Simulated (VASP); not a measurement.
# Fe (Fd-3m) in VASP: notebook, part 2 of 2

VASP 6.6.1.

## (3) Single point, BLYP

This run uses another cell than the first one, of 15.10 Å³/atom, 1.042 times its volume.

Contents of INCAR:

```
PREC = Accurate
ENCUT = 520
EDIFF = 1E-6
ISMEAR = -1
SIGMA = 0.1
LREAL = False
LASPH = True
NELM = 60
ALGO = Normal
ISIF = 2
LWAVE = False
LCHARG = True
GGA = B5
ALDAX = 1.0
AGGAX = 1.0
AGGAC = 1.0
ALDAC = 0.0
LELF = True
LVHAR = True
NBANDS = 15
```

Contents of KPOINTS:

```
regular mesh
0
Gamma
  12 12 12
```

Contents of POSCAR:

```
Fe
1.0
    0.0000000000      2.4717227966      2.4717227966
    2.4717227966      0.0000000000      2.4717227966
    2.4717227966      2.4717227966      0.0000000000
Fe
2
Direct
    0.1250000000      0.1250000000      0.1250000000
    0.8750000000      0.8750000000      0.8750000000
```

Potentials or basis: VASP PAW PBE potentials, release 64 (Fe).

Launch:

```sh
cat potpaw_PBE.64/Fe/POTCAR > POTCAR
mpirun -np 1 vasp_std > vasp.out
```

OUTCAR:

```text
PREC = Accurate
   ENCUT = 520
   EDIFF = 1E-6
   ISMEAR = -1
   LREAL = False
   LASPH = True
   NELM = 60
   ISIF = 2
   GGA = B5

 ion  position               nearest neighbor table
   1  0.125  0.125  0.125-   2 2.14   2 2.14   2 2.14   2 2.14
   2  0.875  0.875  0.875-   1 2.14   1 2.14   1 2.14   1 2.14

  LATTYP: Found a face centered cubic cell.
 ALAT       =     4.9434455932

  Lattice vectors:

 A1 = (   0.0000000000,   2.4717227966,   2.4717227966)
 A2 = (   2.4717227966,   0.0000000000,   2.4717227966)
 A3 = (   2.4717227966,   2.4717227966,   0.0000000000)

Analysis of symmetry for initial positions (statically):
=====================================================================
 Subroutine PRICEL returns:
 Original cell was already a primitive cell.

 Routine SETGRP: Setting up the symmetry group for a
 face centered cubic supercell.

 Subroutine GETGRP returns: Found 48 space group operations
 (whereof 12 operations were pure point group operations)
 out of a pool of 48 trial point group operations.

The static configuration has the point symmetry D_3d.
 The point group associated with its full space group is O_h .

Analysis of symmetry for dynamics (positions and initial velocities):
=====================================================================
 Subroutine PRICEL returns:
 Original cell was already a primitive cell.

 Routine SETGRP: Setting up the symmetry group for a
 face centered cubic supercell.

 Subroutine GETGRP returns: Found 48 space group operations
 (whereof 12 operations were pure point group operations)
 out of a pool of 48 trial point group operations.

The dynamic configuration has the point symmetry D_3d.
 The point group associated with its full space group is O_h .

 Subroutine INISYM returns: Found 48 space group operations
 (whereof 12 operations are pure point group operations),
 and found     1 'primitive' translations

[... 118 lines left out ...]
   LORBIT       =      0    0 simple, 1 ext, 2 COOP (PROOUT), +10 PAW based schemes
   GGA     = B5    functional components
   LHFCALC =     F    Hartree Fock is set to
   AEXX    =    0.0000 exact exchange contribution
   IVDW    =     0    specifies the selected vdW correction
   LEPSILON=     F    determine dielectric tensor
   LRPA    =     F    only Hartree local field effects (RPA)
 non-spin polarized calculation
  energy-cutoff  :      520.00
  volume of cell :       30.20
 maximum number of plane-waves:       869
 NGX is ok and might be reduce to    28
   NGX = 13   NGY = 13   NGZ = 13

 number of electron      15.9999991 magnetization

 Free energy of the ion-electron system (eV)
  ---------------------------------------------------
  ext. energy  EPLUGINS =         0.00000000
  ---------------------------------------------------
  free energy    TOTEN  =       -12.56991460 eV

  energy without entropy =      -12.48242024  energy(sigma->0) =      -12.52616742

 E-fermi :   3.7278     XC(G=0): -10.6489

 val. band max:        3.7152968402   @ k =   0.4167   0.3333   0.0000
 cond. band min:       3.7361003983   @ k =   0.5000   0.1667   0.0000
 fundamental gap:      0.0208035581
 Fermi energy:         3.7278131790

 k-point     1 :       0.0000    0.0000    0.0000
  band No.  band energies     occupation
      1      -2.5912      2.00000
      2       1.1246      2.00000
      3       1.1246      2.00000
      4       1.3975      2.00000
      5       1.3975      2.00000
      6       1.3975      2.00000
      7       3.3337      1.96190
      8       3.3337      1.96190
      9       3.3337      1.96190
     10       4.8702      0.00002
     11       4.8702      0.00002
     12      17.6966      0.00000
     13      17.6966      0.00000
     14      17.6967      0.00000
[... 401 lines left out ...]
      2       0.9567      2.00000
      3       1.0736      2.00000
      4       1.2783      2.00000
      5       1.8397      2.00000
      6       1.8939      2.00000
      7       3.0153      1.99839
      8       3.4945      1.82323
      9       4.1321      0.03449
     10       4.7064      0.00011
     11       4.8356      0.00003
     12       6.1508      0.00000
     13      11.1445      0.00000
     14      12.8668      0.00000
     15      15.8167      0.00000

 [... further k-points ...]
[... 5 lines left out ...]
  --------------------------------------------------------------------------------------
  -------------------------------------------------------------------------------------
  Total       -0.1584716     -0.1584716     -0.1584716      0.0000000      0.0000000      0.0000000
  in kB       -8.4068380     -8.4068380     -8.4068380      0.0000000      0.0000000      0.0000000
  external PRESSURE =      -8.4068380 kB  Pullay stress =       0.0000000 kB

 VOLUME and BASIS-vectors are now :
 -----------------------------------------------------------------------------
  energy-cutoff  :      520.00
  volume of cell :       30.20
      direct lattice vectors                 reciprocal lattice vectors
     0.000000000  2.471722797  2.471722797    -0.202288056  0.202288056  0.202288056
     2.471722797  0.000000000  2.471722797     0.202288056 -0.202288056  0.202288056
     2.471722797  2.471722797  0.000000000     0.202288056  0.202288056 -0.202288056

 POSITION                                       TOTAL-FORCE (eV/Angst)
 -----------------------------------------------------------------------------------
      0.61793      0.61793      0.61793         0.000000      0.000000      0.000000
      4.32551      4.32551      4.32551        -0.000000     -0.000000     -0.000000
 -----------------------------------------------------------------------------------
    total drift:                                0.000000     -0.000000     -0.000000

  FREE ENERGIE OF THE ION-ELECTRON SYSTEM (eV)
  ---------------------------------------------------
  free  energy   TOTEN  =       -12.5699145967 eV

  energy  without entropy=      -12.4824202443  energy(sigma->0) =      -12.52616742
```

It took 65 s on 1 thread of Intel Xeon Platinum 8259CL at 2.50GHz (Skylake/Cascade Lake), shared host; peak memory 0.17 GiB.

Results:

| Item | Value |
| --- | --- |
| Free energy | -12.5699 eV |
| Pressure | -0.8 GPa |
| Band gap on the k mesh | zero (band 8 reaches 3.96 eV, above the bottom of band 9 at 3.32 eV) |

Caveat: the PAW data sets were made with another functional, which shifts forces and pressure a little; the run has no spin polarisation. Spin polarisation is off, so any magnetic state and its effect on volume and gap are missing.

## (4) Single point, BLYP (volume scaled by 1.04)

Contents of INCAR:

```
SYSTEM = Fe
AGGAC = 1.0 ; AGGAX = 1.0
ALDAC = 0.0 ; ALDAX = 1.0
ALGO = Normal ; EDIFF = 1E-7
ENCUT = 520 ; GGA = B5
ISIF = 2 ; ISMEAR = -1
LASPH = .TRUE. ; LCHARG = .FALSE.
LREAL = .FALSE. ; LWAVE = .FALSE.
NBANDS = 15 ; NELM = 80
PREC = Accurate ; SIGMA = 0.1
```

Contents of KPOINTS:

```
k-points
0
G
  12 12 12
  0 0 0
```

Contents of POSCAR:

```
Fe
1.0
    0.0000000000      2.5042491950      2.5042491950
    2.5042491950      0.0000000000      2.5042491950
    2.5042491950      2.5042491950      0.0000000000
Fe
2
Direct
    0.1250000000      0.1250000000      0.1250000000
    0.8750000000      0.8750000000      0.8750000000
```

Potentials or basis: VASP PAW PBE potentials, release 64 (Fe).

Launch:

```sh
cat potpaw_PBE.64/Fe/POTCAR > POTCAR
mpirun -np 1 vasp_std > vasp.out
```

OUTCAR:

```text
SYSTEM = Fe
   EDIFF = 1E-7
   ENCUT = 520
   GGA = B5
   ISIF = 2
   ISMEAR = -1
   LASPH = .TRUE.
   LREAL = .FALSE.
   NELM = 80
   PREC = Accurate

 ion  position               nearest neighbor table
   1  0.125  0.125  0.125-   2 2.17   2 2.17   2 2.17   2 2.17
   2  0.875  0.875  0.875-   1 2.17   1 2.17   1 2.17   1 2.17

  LATTYP: Found a face centered cubic cell.
 ALAT       =     5.0084983900

  Lattice vectors:

 A1 = (   0.0000000000,   2.5042491950,   2.5042491950)
 A2 = (   2.5042491950,   0.0000000000,   2.5042491950)
 A3 = (   2.5042491950,   2.5042491950,   0.0000000000)

Analysis of symmetry for initial positions (statically):
=====================================================================
 Subroutine PRICEL returns:
 Original cell was already a primitive cell.

 Routine SETGRP: Setting up the symmetry group for a
 face centered cubic supercell.

 Subroutine GETGRP returns: Found 48 space group operations
 (whereof 12 operations were pure point group operations)
 out of a pool of 48 trial point group operations.

The static configuration has the point symmetry D_3d.
 The point group associated with its full space group is O_h .

[... 169 lines left out ...]
  band No.  band energies     occupation
      1      -2.7316      2.00000
      2       0.9474      2.00000
      3       0.9474      2.00000
      4       1.1840      2.00000
      5       1.1840      2.00000
      6       1.1840      2.00000
      7       3.0378      1.95425
      8       3.0378      1.95425
      9       3.0378      1.95425
     10       4.4867      0.00004
     11       4.4867      0.00004
     12      16.9708      0.00000
     13      16.9708      0.00000
     14      16.9708      0.00000
[... 401 lines left out ...]
      2       0.7596      2.00000
      3       0.8939      2.00000
      4       1.0613      2.00000
      5       1.5970      2.00000
      6       1.6679      2.00000
      7       2.7322      1.99780
      8       3.1869      1.81156
      9       3.8079      0.03792
     10       4.3409      0.00019
     11       4.4566      0.00006
     12       5.7136      0.00000
     13      10.5890      0.00000
     14      12.2696      0.00000
     15      15.2531      0.00000

 [... further k-points ...]
[... 5 lines left out ...]
  --------------------------------------------------------------------------------------
  -------------------------------------------------------------------------------------
  Total       -1.0871610     -1.0871610     -1.0871610      0.0000000      0.0000000      0.0000000
  in kB      -55.4551412    -55.4551412    -55.4551412      0.0000000      0.0000000      0.0000000
  external PRESSURE =     -55.4551412 kB  Pullay stress =       0.0000000 kB

 VOLUME and BASIS-vectors are now :
 -----------------------------------------------------------------------------
  energy-cutoff  :      520.00
  volume of cell :       31.41
      direct lattice vectors                 reciprocal lattice vectors
     0.000000000  2.504249195  2.504249195    -0.199660641  0.199660641  0.199660641
     2.504249195  0.000000000  2.504249195     0.199660641 -0.199660641  0.199660641
     2.504249195  2.504249195  0.000000000     0.199660641  0.199660641 -0.199660641

 POSITION                                       TOTAL-FORCE (eV/Angst)
 -----------------------------------------------------------------------------------
      0.62606      0.62606      0.62606         0.000000      0.000000      0.000000
      4.38244      4.38244      4.38244        -0.000000     -0.000000     -0.000000
 -----------------------------------------------------------------------------------
    total drift:                                0.000000     -0.000000     -0.000000

  FREE ENERGIE OF THE ION-ELECTRON SYSTEM (eV)
  ---------------------------------------------------
  free  energy   TOTEN  =       -12.5452870261 eV

  energy  without entropy=      -12.4535298643  energy(sigma->0) =      -12.49940845
```

OSZICAR:

```text
N       E                     dE             d eps       ncg     rms          rms(c)
DAV:   1     0.829887401623E+02    0.82989E+02   -0.69819E+03  2160   0.125E+03
DAV:   2    -0.117162903698E+02   -0.94705E+02   -0.82731E+02  2160   0.232E+02
DAV:   3    -0.140335365860E+02   -0.23172E+01   -0.22005E+01  2531   0.530E+01
DAV:   4    -0.140506114551E+02   -0.17075E-01   -0.17071E-01  2482   0.404E+00
DAV:   5    -0.140508832360E+02   -0.27178E-03   -0.27178E-03  2587   0.493E-01    0.111E+01
DAV:   6    -0.129669094358E+02    0.10840E+01   -0.10344E+01  2545   0.602E+01    0.413E+00
DAV:   7    -0.125642685840E+02    0.40264E+00   -0.15040E+00  2615   0.228E+01    0.143E+00
DAV:   8    -0.125474088530E+02    0.16860E-01   -0.16819E-02  2557   0.188E+00    0.542E-01
DAV:   9    -0.125452853185E+02    0.21235E-02   -0.34458E-03  2471   0.793E-01    0.662E-02
DAV:  10    -0.125452767165E+02    0.86020E-05   -0.10754E-04  2517   0.178E-01    0.160E-02
DAV:  11    -0.125452861047E+02   -0.93882E-05   -0.18737E-05  2244   0.505E-02    0.300E-03
DAV:  12    -0.125452866052E+02   -0.50048E-06   -0.36308E-07  2594   0.679E-03    0.149E-03
DAV:  13    -0.125452870103E+02   -0.40513E-06   -0.77122E-08  2020   0.258E-03    0.171E-04
DAV:  14    -0.125452870261E+02   -0.15772E-07   -0.22524E-09  1178   0.655E-04
   1 F= -.12545287E+02 E0= -.12499408E+02  d E =-.917572E-01
```

Wall time 66 s (1 thread of Intel Xeon Platinum 8259CL at 2.50GHz (Skylake/Cascade Lake), shared host); peak memory 0.16 GiB.

What came out:

* Free energy: -12.5453 eV
* Pressure: -5.5 GPa
* Band gap on the k mesh: zero (band 8 reaches 3.63 eV, above the bottom of band 9 at 3.03 eV)

Levels at points of the mesh, in eV from the Fermi level:
```csv
k point,band 6,band 7,band 8,band 9,band 10,band 11
"(0.00, 0.00, 0.00)",-2.23,-0.38,-0.38,-0.38,1.07,1.07
"(0.50, 0.00, 0.00)",-2.24,-0.85,0.13,0.13,0.85,0.85
"(0.50, 0.50, 0.00)",-1.34,-0.66,-0.66,1.03,1.03,2.56
```

Caveat: the cell differs from its parent crystal (volume scaled by 1.04); the PAW data sets were made with another functional, which shifts forces and pressure a little; the run has no spin polarisation.

## (5) Overview

```tsv
cell	gap on the mesh (eV)	pressure (GPa)
a = 3.448 Å, angles 60.0°, 2 atoms	none	5.0
a = 3.496 Å, angles 60.0°, 2 atoms	none	-0.8
a = 3.542 Å, angles 60.0°, 2 atoms	none	-5.5
```

Alike in all rows: task single point; level BLYP; potentials or basis VASP PAW PBE potentials, release 64 (Fe); no spin polarisation; k mesh 12 × 12 × 12; cutoff (eV) 520; smearing fermi-dirac 0.1 eV.

Caveats: the PAW data sets were made with another functional, which shifts forces and pressure a little; the run has no spin polarisation.

Absolute energies hang on the potentials; compare differences alone.
